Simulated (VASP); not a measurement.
# SnO2 (I4_1/amd) in VASP: single point with r2SCAN

Aim: the single point of SnO2 with r2SCAN.

All numbers are computed with VASP 6.6.1; they aren't measurements. Logs are shortened: lines on timing, memory, paths and dates and some standing lists are left out, and cuts for length are marked.

### 1 The cell of the first run

It takes space group I4_1/amd (No. 141, tetragonal). Conventional cell: a = 3.999 Å, b = 3.999 Å, c = 10.051 Å, α = 90.00°, β = 90.00°, γ = 90.00°. Within 2.7 Å of Sn (site symmetry -4m2) lie 6 O at 2.05 Å. O (site symmetry 2mm) has 3 Sn at 2.05 Å and 2 O at 2.55 Å within 2.7 Å.

### 2 Single point, r2SCAN (strain -0.0150 x Voigt [0, 0, 1, 0, 0, 0])

Input file POSCAR:

```
SnO2
1.0
   -1.9995434671      1.9995434671      5.0255538771
    1.9995434671     -1.9995434671      5.0255538771
    1.9995434671      1.9995434671     -5.0255538771
Sn O
2 4
Direct
    0.7500000000      0.2500000000      0.5000000000
    0.0000000000      0.0000000000      0.0000000000
    0.7963663280      0.7963663280      0.0000000000
    0.9536336720      0.4536336720      0.5000000000
    0.2036336720      0.2036336720      0.0000000000
    0.5463663280      0.0463663280      0.5000000000
```

Input file INCAR.step1:

```
ALGO = Normal ; EDIFF = 1E-4
ENCUT = 520 ; GGA = PE
ISMEAR = 0 ; LASPH = T
LCHARG = F ; LREAL = F
LWAVE = T ; NBANDS = 35
NELM = 60 ; PREC = Accurate
SIGMA = 0.05
```

Input file INCAR.step2:

```
ALGO = Normal ; EDIFF = 1E-6
ENCUT = 520 ; ISIF = 2
ISMEAR = 0 ; ISTART = 1
LASPH = T ; LCHARG = T
LELF = T ; LMIXTAU = T
LREAL = F ; LVHAR = T
LWAVE = F ; METAGGA = R2SCAN
NBANDS = 35 ; NELM = 60
PREC = Accurate ; SIGMA = 0.05
```

Input file KPOINTS:

```
k-points
0
Gamma
  10 10 10
```

Potentials or basis: VASP PAW PBE potentials, release 64 (Sn_d, O).

Run with:

```
cat potpaw_PBE.64/Sn_d/POTCAR potpaw_PBE.64/O/POTCAR > POTCAR
cp INCAR.step1 INCAR
mpirun -np 1 vasp_std > vasp.out
cp INCAR.step2 INCAR
mpirun -np 1 vasp_std > vasp.out
```

OUTCAR:

```text
EDIFF = 1E-6
   ENCUT = 520
   ISIF = 2
   ISMEAR = 0
   ISTART = 1
   LASPH = T
   LREAL = F
   METAGGA = R2SCAN
   NELM = 60
   PREC = Accurate

 ion  position               nearest neighbor table
   1  0.750  0.250  0.500-   4 2.05   6 2.05   5 2.05   3 2.05   3 2.05   5 2.05   2 3.21   2 3.21
                             2 3.21   2 3.21
   2  0.000  0.000  0.000-   3 2.05   5 2.05   4 2.05   6 2.05   6 2.05   4 2.05   1 3.21   1 3.21
                             1 3.21   1 3.21
   3  0.796  0.796  0.000-   2 2.05   1 2.05   1 2.05
   4  0.954  0.454  0.500-   1 2.05   2 2.05   2 2.05
   5  0.204  0.204  0.000-   2 2.05   1 2.05   1 2.05
   6  0.546  0.046  0.500-   1 2.05   2 2.05   2 2.05

  LATTYP: Found a body centered tetragonal cell.
 ALAT       =     3.9990869342
 C/A-ratio  =     2.5133506522

  Lattice vectors:

 A1 = (  -1.9995434671,   1.9995434671,   5.0255538771)
 A2 = (   1.9995434671,  -1.9995434671,   5.0255538771)
 A3 = (   1.9995434671,   1.9995434671,  -5.0255538771)

Analysis of symmetry for initial positions (statically):
=====================================================================
 Subroutine PRICEL returns:
 Original cell was already a primitive cell.

 Routine SETGRP: Setting up the symmetry group for a
 body centered tetragonal supercell.

 Subroutine GETGRP returns: Found 16 space group operations
 (whereof  8 operations were pure point group operations)
 out of a pool of 16 trial point group operations.

The static configuration has the point symmetry D_2d.
 The point group associated with its full space group is D_4h.

Analysis of symmetry for dynamics (positions and initial velocities):
=====================================================================
 Subroutine PRICEL returns:
 Original cell was already a primitive cell.

 Routine SETGRP: Setting up the symmetry group for a
 body centered tetragonal supercell.

 Subroutine GETGRP returns: Found 16 space group operations
 (whereof  8 operations were pure point group operations)
 out of a pool of 16 trial point group operations.

The dynamic configuration has the point symmetry D_2d.
 The point group associated with its full space group is D_4h.

 Subroutine INISYM returns: Found 16 space group operations
 (whereof  8 operations are pure point group operations),
 and found     1 'primitive' translations

----------------------------------------------------------------------------------------

                                     Primitive cell

  volume of cell :      80.3722

  direct lattice vectors                    reciprocal lattice vectors
    -1.999543467  1.999543467  5.025553877     0.000000000  0.250057080  0.099491521
     1.999543467 -1.999543467  5.025553877     0.250057080  0.000000000  0.099491521
     1.999543467  1.999543467 -5.025553877     0.250057080  0.250057080  0.000000000

  length of vectors
     5.766501533  5.766501533  5.766501533     0.269122845  0.269122845  0.353634113

  position of ions in fractional coordinates (direct lattice)
     0.750000000  0.250000000  0.500000000
     0.000000000  0.000000000  0.000000000
     0.796366328  0.796366328  0.000000000
     0.953633672  0.453633672  0.500000000
     0.203633672  0.203633672  0.000000000
     0.546366328  0.046366328  0.500000000

  ion indices of the primitive-cell ions
   primitive index   ion index
                 1           1
                 2           2
                 3           3
                 4           4
                 5           5
                 6           6

----------------------------------------------------------------------------------------

 KPOINTS: k-points

Automatic generation of k-mesh.
 Grid dimensions read from file:
 generate k-points for:   10   10   10

 Generating k-lattice:

  Cartesian coordinates                     Fractional coordinates (reciprocal lattice)
     0.000000000  0.025005708  0.009949152     0.100000000  0.000000000 -0.000000000
     0.025005708  0.000000000  0.009949152     0.000000000  0.100000000 -0.000000000
     0.025005708  0.025005708  0.000000000     0.000000000  0.000000000  0.100000000

  Length of vectors
     0.026912285  0.026912285  0.035363411

  Shift w.r.t. Gamma in fractional coordinates (k-lattice)
     0.000000000  0.000000000  0.000000000

 Subroutine IBZKPT returns following result:
 ===========================================

 Found    102 irreducible k-points:

 Following reciprocal coordinates:
            Coordinates               Weight
  0.000000  0.000000  0.000000      1.000000
  0.100000  0.000000  0.000000      8.000000
  0.200000  0.000000  0.000000      8.000000
  0.300000 -0.000000  0.000000      8.000000
  0.400000  0.000000  0.000000      8.000000
  0.500000 -0.000000  0.000000      4.000000
[... 16 lines left out ...]
  0.300000  0.300000  0.000000      8.000000
  0.400000  0.300000  0.000000     16.000000
 [... further k-points ...]
   k-points           NKPTS =    102   k-points in BZ     NKDIM =    102   number of bands    NBANDS=     35
   number of dos      NEDOS =    301   number of ions     NIONS =      6
   total plane-waves  NPLWV = 110592
   dimension x,y,z NGX =    48 NGY =   48 NGZ =   48
   dimension x,y,z NGXF=    96 NGYF=   96 NGZF=   96
   ions per type =               2   4
   NGX,Y,Z   is equivalent  to a cutoff of  13.84, 13.84, 13.84 a.u.
   NGXF,Y,Z  is equivalent  to a cutoff of  27.68, 27.68, 27.68 a.u.
 SYSTEM =  unknown system
   PREC   = accura    normal or accurate (medium, high low for compatibility)
   ISTART =      1    job   : 0-new  1-cont  2-samecut
   ICHARG =      0    charge: 1-file 2-atom 10-const
   ISPIN  =      1    spin polarized calculation?
   LNONCOLLINEAR =      F non collinear calculations
   LSORBIT =      F    spin-orbit coupling
   LASPH  =      T    aspherical Exc in radial PAW
   ENCUT  =  520.0 eV  38.22 Ry    6.18 a.u.  10.72 10.72 10.72*2*pi/ulx,y,z
   NELM   =     60;   NELMIN=  2; NELMDL=  0     # of ELM steps
   EDIFF  = 0.1E-05   stopping-criterion for ELM
   LREAL  =      F    real-space projection
   EDIFFG = 0.1E-04   stopping-criterion for IOM
   NSW    =      0    number of steps for IOM
   IBRION =     -1    ionic relax: 0-MD 1-quasi-New 2-CG
   NFREE  =      0    steps in history (QN), initial steepest desc. (CG)
   ISIF   =      2    stress and relaxation
   ISYM   =      2    0-nonsym 1-usesym 2-fastsym
   POTIM  = 0.5000    time-step for ionic-motion
   TEBEG  =    0.0;   TEEND  =   0.0 temperature during run
   PSTRESS=    0.0 pullay stress
   NELECT =      52.0000    total number of electrons
   NUPDOWN=      -1.0000    fix difference up-down
   EMIN   =  10.00;   EMAX   =-10.00  energy-range for DOS
   EFERMI =   0.00;   METHOD = LEGACY
   ISMEAR =     0;   SIGMA  =   0.05  broadening in eV -4-tet -1-fermi 0-gaus
   EFERMI_NEDOS =   21; number of points for ismear=-14 and -15
   IALGO  =     38    algorithm
   IMIX   =      4    mixing-type and parameters
     AMIX     =   0.40;   BMIX     =  1.00
     AMIX_MAG =   1.60;   BMIX_MAG =  1.00
  volume/ion in A,a.u.               =      13.40        90.40
  Fermi-wavevector in a.u.,A,eV,Ry     =   1.415927  2.675713 27.277615  2.004848
  Thomas-Fermi vector in A             =   2.537314
   LORBIT       =      0    0 simple, 1 ext, 2 COOP (PROOUT), +10 PAW based schemes
   METAGGA = R2SCAN    functional components
   LHFCALC =     F    Hartree Fock is set to
   AEXX    =    0.0000 exact exchange contribution
   IVDW    =     0    specifies the selected vdW correction
   LEPSILON=     F    determine dielectric tensor
   LRPA    =     F    only Hartree local field effects (RPA)
 non-spin polarized calculation
 Gauss-broadening in eV      SIGMA  =   0.05
  energy-cutoff  :      520.00
  volume of cell :       80.37
 maximum number of plane-waves:      2202
 NGX is ok and might be reduce to    48

 number of electron      52.0000000 magnetization

 Free energy of the ion-electron system (eV)
  ---------------------------------------------------
  ext. energy  EPLUGINS =         0.00000000
  ---------------------------------------------------
  free energy    TOTEN  =       -84.07012666 eV

  energy without entropy =      -84.07012666  energy(sigma->0) =      -84.07012666

 E-fermi :   4.0622     XC(G=0): -11.1513

 val. band max:        3.8015263491   @ k =   0.3000   0.3000   0.2000
 cond. band min:       6.3810659689   @ k =   0.0000   0.0000   0.0000
 fundamental gap:      2.5795396199
 Fermi energy:         4.0622164567

 k-point     1 :       0.0000    0.0000    0.0000
  band No.  band energies     occupation
      1     -17.2929      2.00000
      2     -17.1973      2.00000
      3     -17.0185      2.00000
      4     -16.4047      2.00000
      5     -16.1382      2.00000
      6     -16.1382      2.00000
[... 27 lines left out ...]
     34      16.9888      0.00000
     35      17.3410      0.00000

 k-point     2 :       0.1000    0.0000    0.0000
  band No.  band energies     occupation
      1     -17.3020      2.00000
      2     -17.1453      2.00000
      3     -17.0076      2.00000
      4     -16.4051      2.00000
      5     -16.1409      2.00000
      6     -16.1366      2.00000
[... 27 lines left out ...]
     34      16.6763      0.00000
     35      17.1587      0.00000

 k-point     3 :       0.2000    0.0000    0.0000
  band No.  band energies     occupation
      1     -17.3031      2.00000
      2     -17.0603      2.00000
      3     -16.9477      2.00000
      4     -16.4049      2.00000
      5     -16.1475      2.00000
      6     -16.1336      2.00000
[... 27 lines left out ...]
     34      16.4550      0.00000
     35      16.7544      0.00000

 k-point     4 :       0.3000   -0.0000    0.0000
  band No.  band energies     occupation
      1     -17.2958      2.00000
      2     -17.0213      2.00000
      3     -16.8095      2.00000
      4     -16.4014      2.00000
      5     -16.1550      2.00000
      6     -16.1319      2.00000
[... 27 lines left out ...]
     34      16.3876      0.00000
     35      16.7185      0.00000

 k-point     5 :       0.4000    0.0000    0.0000
  band No.  band energies     occupation
      1     -17.2895      2.00000
      2     -17.0029      2.00000
      3     -16.6792      2.00000
      4     -16.3951      2.00000
      5     -16.1608      2.00000
      6     -16.1298      2.00000
[... 638 lines left out ...]
 k-point    22 :      -0.2000    0.2000    0.0000
  band No.  band energies     occupation
      1     -17.2015      2.00000
      2     -16.9925      2.00000
      3     -16.8257      2.00000
      4     -16.5346      2.00000
      5     -16.1523      2.00000
      6     -16.1123      2.00000
[... 27 lines left out ...]
     34      16.1510      0.00000
     35      16.5565      0.00000

 k-point    23 :       0.3000    0.3000    0.0000
  band No.  band energies     occupation
      1     -17.1477      2.00000
      2     -16.9830      2.00000
      3     -16.5628      2.00000
      4     -16.2546      2.00000
      5     -16.2227      2.00000
      6     -16.0881      2.00000
[... 27 lines left out ...]
     34      16.2779      0.00000
     35      17.2191      0.00000

 k-point    24 :       0.4000    0.3000    0.0000
  band No.  band energies     occupation
      1     -17.0842      2.00000
      2     -16.9337      2.00000
      3     -16.4849      2.00000
      4     -16.2658      2.00000
      5     -16.2255      2.00000
      6     -16.0674      2.00000
[... 27 lines left out ...]
     34      16.2865      0.00000
     35      17.5280      0.00000

 [... further k-points ...]
[... 5 lines left out ...]
  --------------------------------------------------------------------------------------
  -------------------------------------------------------------------------------------
  Total        1.4378510      1.4378510      3.8945645      0.0000000      0.0000000      0.0000000
  in kB       28.6628145     28.6628145     77.6361271      0.0000000      0.0000000      0.0000000
  external PRESSURE =      44.9872520 kB  Pullay stress =       0.0000000 kB

 VOLUME and BASIS-vectors are now :
 -----------------------------------------------------------------------------
  energy-cutoff  :      520.00
  volume of cell :       80.37
      direct lattice vectors                 reciprocal lattice vectors
    -1.999543467  1.999543467  5.025553877     0.000000000  0.250057080  0.099491521
     1.999543467 -1.999543467  5.025553877     0.250057080  0.000000000  0.099491521
     1.999543467  1.999543467 -5.025553877     0.250057080  0.250057080  0.000000000

 POSITION                                       TOTAL-FORCE (eV/Angst)
 -----------------------------------------------------------------------------------
      0.00000      1.99954      2.51278         0.000000      0.000000     -0.000000
      0.00000      0.00000      0.00000         0.000000      0.000000     -0.000000
      0.00000      0.00000      8.00436        -0.000000      0.000000     -0.358808
      0.00000      1.99954      4.55952         0.000000     -0.000000      0.358808
      0.00000      0.00000      2.04674        -0.000000      0.000000      0.358808
      0.00000      1.99954      0.46603         0.000000     -0.000000     -0.358808
 -----------------------------------------------------------------------------------
    total drift:                               -0.000000     -0.000000      0.000000

  FREE ENERGIE OF THE ION-ELECTRON SYSTEM (eV)
  ---------------------------------------------------
  free  energy   TOTEN  =       -84.0701266612 eV

  energy  without entropy=      -84.0701266612  energy(sigma->0) =      -84.07012666
```

It took 70 min on 1 thread of Oxide Virtual Turin-like, shared host; peak memory 0.45 GiB.

What came out:

| Property | Result |
| --- | --- |
| Free energy | -84.0701 eV |
| Pressure | 4.5 GPa |
| Largest force | 0.359 eV/Å |
| Band gap on the k mesh | 2.58 eV (least direct gap 3.02 eV) |

Forces in eV/Å, atoms in the order of the input:
```
Sn   0.000  0.000  0.000
Sn   0.000  0.000  0.000
O    0.000  0.000 -0.359
O    0.000  0.000  0.359
O    0.000  0.000  0.359
O    0.000  0.000 -0.359
```

Caveat: the cell differs from its parent crystal (strain -0.0150 x Voigt [0, 0, 1, 0, 0, 0]); the cell stands under pressure; the PAW data sets were made with another functional, which shifts forces and pressure a little; spin-orbit coupling is left out, which moves the levels of the heavy elements.
